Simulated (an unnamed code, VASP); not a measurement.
SiC: VASP beside the unnamed code

File INCAR:

```
PREC = Accurate ; ENCUT = 600
EDIFF = 1E-6 ; ISMEAR = 0
SIGMA = 0.1 ; LREAL = False
LASPH = True ; NELM = 80
ALGO = Normal ; ISIF = 3
LWAVE = False ; LCHARG = False
GGA = PE ; IBRION = 2
NSW = 90 ; EDIFFG = -0.04
```

File KPOINTS:

```
regular mesh
0
Gamma
  3 3 6
```

Contents of POSCAR:

```
SiC
1.0
    5.9685031704      0.0000000000      0.0000000000
   -2.9842515852      5.1688753681      0.0000000000
    0.0000000000      0.0000000000      3.7392842982
Si C
3 3
Direct
    0.5000000000      0.0000000000      0.5000000000
    0.0000000000      0.5000000000      0.5000000000
    0.5000000000      0.5000000000      0.5000000000
    0.0000000000      0.0000000000      0.5000000000
    0.0000000000      0.0000000000      0.8351820628
    0.0000000000      0.0000000000      0.1648179372
```

Input for the unnamed code:

```yaml
crystal:
  lattice:
    - [5.9685031704, 0.0, 0.0]
    - [-2.9842515852, 5.1688753681, 0.0]
    - [0.0, 0.0, 3.7392842982]
  atoms:
    - { symbol: Si, position: [0.5, 0.0, 0.5] }
    - { symbol: Si, position: [0.0, 0.5, 0.5] }
    - { symbol: Si, position: [0.5, 0.5, 0.5] }
    - { symbol: C, position: [0.0, 0.0, 0.5] }
    - { symbol: C, position: [0.0, 0.0, 0.8351820628] }
    - { symbol: C, position: [0.0, 0.0, 0.1648179372] }
basis:
  ecutwfc: 420
kpoints:
  mp_grid: { grid: [3, 3, 6] }
hamiltonian:
  xc: pbe
scf:
  occupations: { method: gaussian, width: 0.1 }
  lower_state_search: "off"
output:
  forces: true
  stress: true
  eigenvalues: true
relax:
  adjacent_minimum: "off"
  f_tol: 0.04
  max_steps: 70
  cell: { stress_tol: 0.4 }
```

Alike in both runs: task relaxation of cell and atoms; functional PBE; k mesh 3 × 3 × 6; occupations gaussian, width 0.1 eV; no spin polarisation.

|  | VASP | unnamed code |
| --- | --- | --- |
| version | VASP 6.6.1 | unnamed code |
| potentials or method | VASP PAW PBE potentials, release 64 (Si, C), cutoff 600 eV | scalar-relativistic, plane waves, PAW |
| valence electrons in the cell | 24 | 24 |

The unnamed code gave:

* gap on the k mesh at the Fermi level, each at its own relaxed structure (eV): none
* relaxed volume (Å³/atom): 16.28
* relaxed cell length with the largest relative difference (Å): 5.384

Task: What did VASP give for the same quantities?

Result: gap on the k mesh at the Fermi level, each at its own relaxed structure (eV): none; relaxed volume (Å³/atom): 16.18; relaxed cell length with the largest relative difference (Å): 5.367.

A gap of «none» marks a metal or a gap that the smearing closes.

The k mesh is coarse, so the values compare programs but aren't converged. Noted on VASP's run: the volume moved by over 15 %.

How long it took:

|  | VASP | unnamed code |
| --- | --- | --- |
| wall time | not given | 9.3 s |
| run on | 1 core | 1 thread |
| processor | Intel Xeon Platinum 8488C (Sapphire Rapids) | Arm Neoverse V2 |
| launch command | `mpirun -np 1 vasp_std > vasp.out` | `dft run input.yaml --threads 1 --pin off --max-ram 2560MiB --backend cpu --events-out ev --progress --plain --runs-dir out` |

Each run was timed once on a shared host, so it is rough. The unnamed code's time covers its whole relaxation, of 6 steps. The unnamed code was a development build. These times show the scale of the cost.
